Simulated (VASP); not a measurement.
Wanted: the native input for a VASP 6.6.1 run.

```
Task                   : relaxation of cell and atoms
Functional             : PBEsol
Potentials or basis    : VASP PAW PBE potentials, release 64 (Si, C)
Cutoff                 : 600 eV
k mesh                 : 10 × 10 × 10
Occupations            : fermi-dirac, width 0.05 eV
Spin                   : no spin polarisation
Target pressure        : 20 GPa
Dipole correction      : no
Further INCAR settings : ALGO = Normal; EDIFF = 1e-07; IBRION = 2; EDIFFG = -0.01; NSW = 60; ISIF = 3
```

The structure of SiC lies in POSCAR:

```
SiC
1.0
    0.0000000000      2.1790000000      2.1790000000
    2.1790000000      0.0000000000      2.1790000000
    2.1790000000      2.1790000000      0.0000000000
Si C
1 1
Direct
    0.0000000000      0.0000000000      0.0000000000
    0.7500000000      0.7500000000      0.7500000000
```

These files were run (other wordings do the same):

INCAR

```
ALGO = Normal
EDIFF = 1E-7
EDIFFG = -0.01
ENCUT = 600
GGA = PS
GGA_COMPAT = F
IBRION = 2
ISIF = 3
ISMEAR = -1
LASPH = T
LCHARG = F
LREAL = F
LWAVE = F
NELM = 120
NELMIN = 4
NSW = 60
PREC = Accurate
PSTRESS = 200.0
SIGMA = 0.05
```

KPOINTS

```
k-points
0
Gamma
  10 10 10
```

Potentials or basis: VASP PAW PBE potentials, release 64 (Si, C).

The run is started by

```sh
$ cat potpaw_PBE.64/Si/POTCAR potpaw_PBE.64/C/POTCAR > POTCAR
$ mpirun -np 1 vasp_std > vasp.out
```

It gave:

| Property | Result |
| --- | --- |
| Relaxed volume | 9.57 Å³/atom |
| Relaxed cell | a = 3.003 Å, b = 3.003 Å, c = 3.003 Å, α = 60.00°, β = 60.00°, γ = 60.00° |
| Space group after relaxing (to 0.1 Å) | F-43m (No. 216) |
| Energy change on relaxing (the run minimises the enthalpy) | +45.1 meV/atom |
| Ionic steps | 4 |
| Pressure after relaxing | 19.9 GPa |
| Band gap on the k mesh | 1.16 eV (least direct gap 4.52 eV) |

Caveat: the cell is relaxed towards a set pressure, so the run minimises the enthalpy, not the energy; the PAW data sets were made with another functional, which shifts forces and pressure a little.

Wall time 32 s on 1 thread of AMD EPYC 7R43 64-Core Processor (Zen 3), with other jobs on the host, peak memory 0.13 GiB.
